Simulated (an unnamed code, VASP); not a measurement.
## One calculation of AgB, two programs

```
CELL_PARAMETERS angstrom
2.94002 0.00000 0.00000
0.00000 2.94002 0.00000
0.00000 0.00000 2.94002
ATOMIC_POSITIONS crystal
Ag 0.00000 0.00000 0.00000
B 0.50000 0.50000 0.50000
```

Alike in both runs: task single point; functional PBE; k mesh 11 × 11 × 11; no spin polarisation.

|  | VASP | unnamed code |
| --- | --- | --- |
| version | VASP 6.6.1 | unnamed code |
| potentials or method | VASP PAW PBE potentials, release 64 (Ag, B), cutoff 500 eV | PAW plane waves |
| occupations | fermi-dirac, width 0.1 eV | fermi-dirac |
| valence electrons in the cell | 14 | 22 |

|  | VASP | unnamed code | unnamed code less VASP |
| --- | --- | --- | --- |
| pressure (GPa) | -3.6 | -3.6 | +0.07 |

VASP's potentials hold 14 valence electrons a cell and the unnamed code's 22, so a difference there can come from the potentials and not from the codes.
